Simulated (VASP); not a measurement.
# AlCo (Pm-3m) in VASP: further runs

AlCo is run at these levels: PBE; tasks: single point, relaxation of cell and atoms.

Everything below comes from runs of VASP 6.6.1. Logs are shortened: lines on timing, memory, paths and dates and some standing lists are left out, and cuts for length are marked.

## (1) The cell of the first run

The structure is cubic, space group Pm-3m (No. 221). The conventional cell has a = 2.856 Å, b = 2.856 Å, c = 2.856 Å, α = 90.00°, β = 90.00°, γ = 90.00°. Al (site symmetry m-3m) has 8 Co at 2.47 Å and 6 Al at 2.86 Å within 3.3 Å. Within 3.3 Å of Co (site symmetry m-3m) lie 8 Al at 2.47 Å and 6 Co at 2.86 Å.

## (2) Single point, PBE, collinear spin, ferromagnetic start

File INCAR:

```
SYSTEM = AlCo
  ALGO = Normal
  EDIFF = 1E-7
  ENCUT = 520
  GGA = PE
  ISIF = 2
  ISMEAR = 0
  ISPIN = 2
  LASPH = .True.
  LCHARG = .False.
  LMAXMIX = 4
  LORBIT = 11
  LREAL = .False.
  LWAVE = .False.
  MAGMOM = 0 0.35
  NBANDS = 17
  NELM = 150
  PREC = Accurate
  SIGMA = 0.1
```

File KPOINTS:

```
k-points
0
Gamma
  6 6 6
  0 0 0
```

File POSCAR:

```
AlCo
1.0
    2.8559909743      0.0000000000      0.0000000000
    0.0000000000      2.8559909743      0.0000000000
    0.0000000000      0.0000000000      2.8559909743
Al Co
1 1
Direct
    0.5000000000      0.5000000000      0.5000000000
    0.0000000000      0.0000000000      0.0000000000
```

Potentials or basis: VASP PAW PBE potentials, release 64 (Al, Co).

On the command line:

```
$ cat potpaw_PBE.64/Al/POTCAR potpaw_PBE.64/Co/POTCAR > POTCAR
$ mpirun -np 1 vasp_std > vasp.out
```

OUTCAR:

```text
SYSTEM = AlCo
   EDIFF = 1E-7
   ENCUT = 520
   GGA = PE
   ISIF = 2
   ISMEAR = 0
   ISPIN = 2
   LASPH = .True.
   LORBIT = 11
   LREAL = .False.
   NELM = 150
   PREC = Accurate

 ion  position               nearest neighbor table
   1  0.500  0.500  0.500-   2 2.47   2 2.47   2 2.47   2 2.47   2 2.47   2 2.47   2 2.47   2 2.47

   2  0.000  0.000  0.000-   1 2.47   1 2.47   1 2.47   1 2.47   1 2.47   1 2.47   1 2.47   1 2.47

  LATTYP: Found a simple cubic cell.
 ALAT       =     2.8559909743

  Lattice vectors:

 A1 = (   2.8559909743,   0.0000000000,   0.0000000000)
 A2 = (   0.0000000000,   2.8559909743,   0.0000000000)
 A3 = (   0.0000000000,   0.0000000000,   2.8559909743)

Analysis of symmetry for initial positions (statically):
=====================================================================
 Subroutine PRICEL returns:
 Original cell was already a primitive cell.

 Routine SETGRP: Setting up the symmetry group for a
 simple cubic supercell.

 Subroutine GETGRP returns: Found 48 space group operations
 (whereof 48 operations were pure point group operations)
 out of a pool of 48 trial point group operations.

The static configuration has the point symmetry O_h .

Analysis of symmetry for dynamics (positions and initial velocities):
=====================================================================
 Subroutine PRICEL returns:
 Original cell was already a primitive cell.

 Routine SETGRP: Setting up the symmetry group for a
 simple cubic supercell.

 Subroutine GETGRP returns: Found 48 space group operations
 (whereof 48 operations were pure point group operations)
 out of a pool of 48 trial point group operations.

The dynamic configuration has the point symmetry O_h .

Analysis of structural, dynamic, and magnetic symmetry:
=====================================================================
 Subroutine PRICEL returns:
 Original cell was already a primitive cell.

 Routine SETGRP: Setting up the symmetry group for a
 simple cubic supercell.

 Subroutine GETGRP returns: Found 48 space group operations
 (whereof 48 operations were pure point group operations)
 out of a pool of 48 trial point group operations.

The overall configuration has the point symmetry O_h .

 Subroutine INISYM returns: Found 48 space group operations
 (whereof 48 operations are pure point group operations),
 and found     1 'primitive' translations
[... 113 lines left out ...]
  Thomas-Fermi vector in A             =   2.442735
   LORBIT       =     11    0 simple, 1 ext, 2 COOP (PROOUT), +10 PAW based schemes
   GGA     = PE    functional components
   LHFCALC =     F    Hartree Fock is set to
   AEXX    =    0.0000 exact exchange contribution
   IVDW    =     0    specifies the selected vdW correction
   LEPSILON=     F    determine dielectric tensor
   LRPA    =     F    only Hartree local field effects (RPA)
 spin polarized calculation
 Gauss-broadening in eV      SIGMA  =   0.10
  energy-cutoff  :      520.00
  volume of cell :       23.30
 maximum number of plane-waves:       645
 NGX is ok and might be reduce to    24
   NGX = 11   NGY = 11   NGZ = 11

 number of electron      11.9999997 magnetization      -0.0045552

 number of electron      11.9999997 magnetization       0.0816712

 Free energy of the ion-electron system (eV)
  ---------------------------------------------------
  ext. energy  EPLUGINS =         0.00000000
  ---------------------------------------------------
  free energy    TOTEN  =       -11.98717542 eV

  energy without entropy =      -11.98106660  energy(sigma->0) =      -11.98412101

 E-fermi :  10.5270     XC(G=0): -12.2334

 val. band max:       10.4499504771   @ k =   0.5000   0.3333   0.0000
 cond. band min:      10.5863981119   @ k =   0.5000   0.1667   0.0000
 fundamental gap:      0.1364476348
 Fermi energy:        10.5270135011

 spin component 1

 k-point     1 :       0.0000    0.0000    0.0000
  band No.  band energies     occupation
      1      -0.5362      1.00000
      2       7.5164      1.00000
      3       7.5164      1.00000
      4       9.6474      1.00000
      5       9.6474      1.00000
      6       9.6474      1.00000
[... 376 lines left out ...]
      3       6.5799      1.00000
      4      10.2253      0.99999
      5      10.2254      0.99999
      6      12.8824      0.00000
[... 9 lines left out ...]
     16      42.4098      0.00000
     17      42.4098      0.00000
 Fermi energy:        10.5270135011

 spin component 2

 k-point     1 :       0.0000    0.0000    0.0000
  band No.  band energies     occupation
      1      -0.5463      1.00000
      2       7.6350      1.00000
      3       7.6350      1.00000
      4       9.7039      1.00000
      5       9.7039      1.00000
      6       9.7039      1.00000
[... 377 lines left out ...]
      4      10.3995      0.96435
      5      10.3995      0.96434
      6      12.8751      0.00000
[... 9 lines left out ...]
     16      42.4103      0.00000
     17      42.4103      0.00000

------------------------ aborting loop because EDIFF is reached ----------------------------------------

  FORCE on cell =-STRESS in cart. coord.  units (eV):
  Direction    XX          YY          ZZ          XY          YZ          ZX
  --------------------------------------------------------------------------------------
  -------------------------------------------------------------------------------------
  Total       -0.0739375     -0.0739375     -0.0739375     -0.0000000     -0.0000000     -0.0000000
  in kB       -5.0851650     -5.0851650     -5.0851650     -0.0000000     -0.0000000     -0.0000000
  external PRESSURE =      -5.0851650 kB  Pullay stress =       0.0000000 kB

 VOLUME and BASIS-vectors are now :
 -----------------------------------------------------------------------------
  energy-cutoff  :      520.00
  volume of cell :       23.30
      direct lattice vectors                 reciprocal lattice vectors
     2.855990974  0.000000000  0.000000000     0.350141163  0.000000000  0.000000000
     0.000000000  2.855990974  0.000000000     0.000000000  0.350141163  0.000000000
     0.000000000  0.000000000  2.855990974     0.000000000  0.000000000  0.350141163

 POSITION                                       TOTAL-FORCE (eV/Angst)
 -----------------------------------------------------------------------------------
      1.42800      1.42800      1.42800         0.000000      0.000000      0.000000
      0.00000      0.00000      0.00000         0.000000      0.000000      0.000000
 -----------------------------------------------------------------------------------
    total drift:                                0.000000      0.000000      0.000000

  FREE ENERGIE OF THE ION-ELECTRON SYSTEM (eV)
  ---------------------------------------------------
  free  energy   TOTEN  =       -11.9871754179 eV

  energy  without entropy=      -11.9810666028  energy(sigma->0) =      -11.98412101

 total charge

# of ion       s       p       d       tot
------------------------------------------
    1        0.394   0.427   0.000   0.821
    2        0.431   0.498   7.509   8.439
--------------------------------------------------
tot          0.825   0.925   7.509   9.259

 magnetization (x)

# of ion       s       p       d       tot
------------------------------------------
    1       -0.001  -0.001   0.000  -0.002
    2        0.001  -0.003   0.096   0.094
--------------------------------------------------
tot         -0.000  -0.004   0.096   0.092
```

Run time: 20 s. Hardware: 1 thread of Intel Xeon Platinum 8488C (Sapphire Rapids), shared host; peak memory 0.15 GiB.

What came out:

| Item | Value |
| --- | --- |
| Free energy | -11.9872 eV |
| Pressure | -0.5 GPa |
| Net moment | 0.08 μB per cell |
| Site moments | Al -0.00; Co +0.09 μB |
| Valence electrons inside the program's atomic spheres | Al 0.82; Co 8.44 |

Caveat: the k points lie up to 0.37 Å⁻¹ apart.

## (3) Relaxation of cell and atoms, PBE, collinear spin, ferromagnetic start

This run uses another cell than the first one, of 12.79 Å³/atom, 1.098 times its volume.

File INCAR:

```
SYSTEM = AlCo
PREC     = Accurate       ! precision mode
ENCUT    = 600            ! plane-wave cutoff, eV
EDIFF    = 1E-6           ! SCF threshold, eV
ISMEAR   = 0              ! smearing method
SIGMA    = 0.1            ! smearing width, eV
LREAL    = .False.        ! projectors in reciprocal space
LASPH    = .True.         ! aspherical terms in the spheres
NELM     = 150            ! most SCF steps
ALGO     = Normal         ! electronic algorithm
ISIF     = 3              ! what is computed and relaxed
LWAVE    = .False.        ! write WAVECAR
LCHARG   = .False.        ! write CHGCAR
ISPIN    = 2              ! spin polarisation
MAGMOM   = 0 0.35         ! initial moments
LORBIT   = 11             ! projections on sites
LMAXMIX  = 4              ! l up to which the mixer works
GGA      = PE             ! functional
IBRION   = 2              ! ionic algorithm
NSW      = 80             ! ionic steps
EDIFFG   = -0.05          ! ionic threshold
```

File KPOINTS:

```
Automatic mesh
0
Gamma
  6 6 6
  0 0 0
```

File POSCAR:

```
AlCo
1.0
    2.9468305502      0.0000000000      0.0000000000
    0.0000000000      2.9468305502      0.0000000000
    0.0000000000      0.0000000000      2.9468305502
Al Co
1 1
Direct
    0.5000000000      0.5000000000      0.5000000000
    0.0000000000      0.0000000000      0.0000000000
```

Potentials or basis: VASP PAW PBE potentials, release 64 (Al, Co).

On the command line:

```
$ cat potpaw_PBE.64/Al/POTCAR potpaw_PBE.64/Co/POTCAR > POTCAR
$ mpirun -np 1 vasp_std > vasp.out
```

Wall time 23 s (1 thread of Intel Xeon Platinum 8488C (Sapphire Rapids), shared host); peak memory 0.16 GiB.

It converged, with:

| Property | Result |
| --- | --- |
| Free energy | -11.9876 eV |
| Relaxed volume | 11.62 Å³/atom |
| Relaxed cell | a = 2.853 Å, b = 2.853 Å, c = 2.853 Å, α = 90.00°, β = 90.00°, γ = 90.00° |
| Space group after relaxing (to 0.05 Å) | Pm-3m (No. 221) |
| Energy gained by relaxing | 57.1 meV/atom |
| Ionic steps | 3 |
| Pressure after relaxing | -0.1 GPa |
| Band gap on the k mesh | zero (filled and empty bands overlap) |
| Net moment | 0.00 μB per cell |
| Valence electrons inside the program's atomic spheres | Al 0.82; Co 8.44 |

Step by step:
| step | energy change (eV) | largest force (eV/Å) | pressure (GPa) | volume (Å³) |
| --- | --- | --- | --- | --- |
| 1 | 0.0000 | 0.0000 | -14.13 | 25.59 |
| 2 | -0.0460 | 0.0000 | 14.67 | 21.64 |
| 3 | -0.1142 | 0.0000 | -0.09 | 23.23 |

Final structure:
```yaml
crystal:
  lattice:
    - [2.85347, 0.00000, 0.00000]
    - [0.00000, 2.85347, 0.00000]
    - [0.00000, 0.00000, 2.85347]
  atoms:
    - { symbol: Al, position: [0.50000, 0.50000, 0.50000] }
    - { symbol: Co, position: [0.00000, 0.00000, 0.00000] }
```

Levels at points of the mesh, in eV from the Fermi level:
Spin up:
| k point | band 3 | band 4 | band 5 | band 6 | band 7 | band 8 | band 9 | band 10 |
| --- | --- | --- | --- | --- | --- | --- | --- | --- |
| (0.00, 0.00, 0.00) | -2.99 | -0.88 | -0.88 | -0.88 | 5.88 | 5.88 | 5.88 | 8.66 |
| (0.50, 0.00, 0.00) | -2.40 | -1.75 | -1.75 | -0.77 | 0.13 | 8.33 | 10.53 | 10.53 |
| (0.50, 0.50, 0.00) | -2.73 | -2.73 | -1.54 | -1.54 | -0.28 | 2.36 | 3.38 | 12.64 |
| (0.50, 0.50, 0.50) | -3.97 | -0.24 | -0.24 | 2.32 | 2.32 | 2.32 | 4.01 | 5.25 |
Spin down:
| k point | band 4 | band 5 | band 6 | band 7 | band 8 | band 9 |
| --- | --- | --- | --- | --- | --- | --- |
| (0.00, 0.00, 0.00) | -0.88 | -0.88 | -0.88 | 5.88 | 5.88 | 5.88 |
| (0.50, 0.00, 0.00) | -1.75 | -1.75 | -0.77 | 0.13 | 8.33 | 10.53 |
| (0.50, 0.50, 0.00) | -2.73 | -1.54 | -1.54 | -0.28 | 2.36 | 3.38 |
| (0.50, 0.50, 0.50) | -0.24 | -0.24 | 2.32 | 2.32 | 2.32 | 4.01 |

## (4) Single point, PBE, collinear spin, ferromagnetic start

File INCAR:

```
SYSTEM = AlCo
  ALGO = Normal
  EDIFF = 1E-6
  ENCUT = 600
  GGA = PE
  GGA_COMPAT = .False.
  ISIF = 2
  ISMEAR = 0
  ISPIN = 2
  LASPH = .True.
  LCHARG = .False.
  LMAXMIX = 4
  LORBIT = 11
  LREAL = .False.
  LWAVE = .False.
  MAGMOM = 0 0.35
  NBANDS = 21
  NELM = 200
  PREC = Accurate
  SIGMA = 0.1
```

File KPOINTS:

```
k-points
0
Gamma
  6 6 6
  0 0 0
```

File POSCAR:

```
AlCo
1.0
    2.8559909743      0.0000000000      0.0000000000
    0.0000000000      2.8559909743      0.0000000000
    0.0000000000      0.0000000000      2.8559909743
Al Co
1 1
Direct
    0.5000000000      0.5000000000      0.5000000000
    0.0000000000      0.0000000000      0.0000000000
```

Potentials or basis: VASP PAW PBE potentials, release 64 (Al, Co_sv).

On the command line:

```
$ cat potpaw_PBE.64/Al/POTCAR potpaw_PBE.64/Co_sv/POTCAR > POTCAR
$ mpirun -np 1 vasp_std > vasp.out
```

Run time: 40 s. Hardware: 1 thread of AMD EPYC 7R43 (Zen 3), shared host; peak memory 0.12 GiB.

Results (log left out):

| Quantity | Value |
| --- | --- |
| Free energy | -12.0476 eV |
| Pressure | -2.1 GPa |
| Band gap on the k mesh | zero (filled and empty bands overlap) |
| Net moment | 0.00 μB per cell |
| Valence electrons inside the program's atomic spheres | Al 0.82; Co 15.19 |

Levels at points of the mesh, in eV from the Fermi level:
Spin up:
| k point | band 8 | band 9 | band 10 | band 11 | band 12 | band 13 |
| --- | --- | --- | --- | --- | --- | --- |
| (0.00, 0.00, 0.00) | -0.88 | -0.88 | -0.88 | 5.84 | 5.84 | 5.84 |
| (0.50, 0.00, 0.00) | -1.75 | -1.75 | -0.77 | 0.13 | 8.30 | 10.48 |
| (0.50, 0.50, 0.00) | -2.76 | -1.54 | -1.54 | -0.27 | 2.33 | 3.37 |
| (0.50, 0.50, 0.50) | -0.24 | -0.24 | 2.28 | 2.28 | 2.28 | 3.97 |
Spin down:
| k point | band 8 | band 9 | band 10 | band 11 | band 12 | band 13 |
| --- | --- | --- | --- | --- | --- | --- |
| (0.00, 0.00, 0.00) | -0.88 | -0.88 | -0.88 | 5.84 | 5.84 | 5.84 |
| (0.50, 0.00, 0.00) | -1.75 | -1.75 | -0.77 | 0.13 | 8.30 | 10.48 |
| (0.50, 0.50, 0.00) | -2.76 | -1.54 | -1.54 | -0.27 | 2.34 | 3.37 |
| (0.50, 0.50, 0.50) | -0.24 | -0.24 | 2.28 | 2.28 | 2.28 | 3.97 |

Caveat: the k points lie up to 0.37 Å⁻¹ apart.

## (5) Summary

| task | potentials or basis | cell | cutoff (eV) | second run | gap on the mesh (eV) | pressure (GPa) | moment (μB) |
| --- | --- | --- | --- | --- | --- | --- | --- |
| single point | VASP PAW PBE potentials, release 64 (Al, Co) | a = 2.856 Å, 2 atoms | 520 | - | none | -0.5 | 0.08 |
| relaxation of cell and atoms | VASP PAW PBE potentials, release 64 (Al, Co) | relaxed from a = 2.947 Å, 2 atoms | 600 | - | none | -0.1 | 0.00 |
| single point | VASP PAW PBE potentials, release 64 (Al, Co_sv) | a = 2.856 Å, 2 atoms | 600 | valence_matched | none | -2.1 | 0.00 |

Alike in all rows: level PBE; spin collinear, ferromagnetic start; k mesh 6 × 6 × 6; smearing gaussian 0.1 eV.

Caveats: some runs use coarse meshes.

Total energies depend on the potentials used, so only differences within one code and one set of settings carry meaning.
